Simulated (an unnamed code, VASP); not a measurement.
# Two plane-wave programs on SiO2

Contents of INCAR:

```
SYSTEM = SiO2
PREC = Accurate ; ENCUT = 520
EDIFF = 1E-6 ; ISMEAR = 0
SIGMA = 0.02 ; LREAL = .False.
LASPH = .True. ; NELM = 80
ALGO = Normal ; ISIF = 2
LWAVE = .False. ; LCHARG = .False.
GGA = CA ; NBANDS = 44
```

The input KPOINTS:

```
Automatic mesh
0
Gamma
  6 6 6
  0 0 0
```

POSCAR

```
SiO2
1.0
    0.0000000000      4.6987277972      7.3418642003
    2.3472040734      0.0000000000      7.3418642003
    2.3472040734      4.6334325251     -0.1020252804
Si O
4 8
Direct
    0.5615447245      0.5632226753      0.9359672111
    0.3100665129      0.3166764405      0.6923300632
    0.6884552755      0.6867773247      0.3140327889
    0.9399334871      0.9333235595      0.5576699368
    0.6250000000      0.1250000000      0.6250000000
    0.6250000000      0.6250000000      0.1250000000
    0.6250000000      0.6250000000      0.6250000000
    0.1250000000      0.6250000000      0.6250000000
    0.1899123796      0.8068597989      0.1807223290
    0.8181582604      0.1834409842      0.8102628856
    0.4318417396      0.0665590158      0.4397371144
    0.0600876204      0.4431402011      0.0692776710
```

Input for the unnamed code:

```yaml
crystal:
  lattice:
    - [0.0, 4.6987277972, 7.3418642003]
    - [2.3472040734, 0.0, 7.3418642003]
    - [2.3472040734, 4.6334325251, -0.1020252804]
  atoms:
    - { symbol: Si, position: [0.5615447245, 0.5632226753, 0.9359672111] }
    - { symbol: Si, position: [0.3100665129, 0.3166764405, 0.6923300632] }
    - { symbol: Si, position: [0.6884552755, 0.6867773247, 0.3140327889] }
    - { symbol: Si, position: [0.9399334871, 0.9333235595, 0.5576699368] }
    - { symbol: O, position: [0.625, 0.125, 0.625] }
    - { symbol: O, position: [0.625, 0.625, 0.125] }
    - { symbol: O, position: [0.625, 0.625, 0.625] }
    - { symbol: O, position: [0.125, 0.625, 0.625] }
    - { symbol: O, position: [0.1899123796, 0.8068597989, 0.180722329] }
    - { symbol: O, position: [0.8181582604, 0.1834409842, 0.8102628856] }
    - { symbol: O, position: [0.4318417396, 0.0665590158, 0.4397371144] }
    - { symbol: O, position: [0.0600876204, 0.4431402011, 0.069277671] }
basis:
  ecutwfc: 420
kpoints:
  mp_grid: { grid: [6, 6, 6] }
  band_path: { path: [VBM, CBM], npoints: 2 }
hamiltonian:
  xc: lda
scf:
  occupations: { method: gaussian, width: 0.02 }
output:
  forces: true
  stress: true
  eigenvalues: true
checkpoint:
  read: start.run
  write: ck
  compress: false
  write_wavefunctions: false
  write_every: 100000
```

Alike in both runs: task single point; functional LDA; k mesh 6 × 6 × 6; occupations gaussian, width 0.02 eV; no spin polarisation.

```csv
,VASP,unnamed code
version,VASP 6.6.1,unnamed code
potentials or method,"VASP PAW LDA potentials, release 64 (Si, O), cutoff 520 eV","scalar-relativistic, plane waves, PAW"
valence electrons in the cell,64,64
```

```tsv
	VASP	unnamed code	unnamed code less VASP
gap on the k mesh at the Fermi level (eV)	5.56	5.56	+0.001
least direct gap on the mesh (eV)	5.56	5.56	+0.001
pressure (GPa)	0.5	-0.1	-0.61
traceless stress, the component that is largest in VASP (GPa)	2.22	2.19	-0.024
rms of the force components (eV/Å)	0.017	0.002	-0.0152
```

LDA's correlation is that of Perdew and Zunger in VASP and of Perdew and Wang (1992) in the unnamed code. Atom by atom the forces differ by 0.017 eV/Å (rms over components).

How long it took:

|  | unnamed code | VASP |
| --- | --- | --- |
| wall time | 32 s | not given |
| run on | 2 threads | 1 core |
| processor | virtual AMD Turin (Zen 5) | Intel Xeon Platinum 8488C (Sapphire Rapids) |
| launch command | `dft run input.yaml --threads 2 --pin off --max-ram 5120MiB --backend cpu --events-out ev --progress --plain --runs-dir out` | `mpirun -np 1 vasp_std > vasp.out` |

Each time is that of a single run on a host shared with other jobs, which can slow it. A run may also have computed things that aren't shown. The unnamed code was a development build. These times show the scale of the cost.
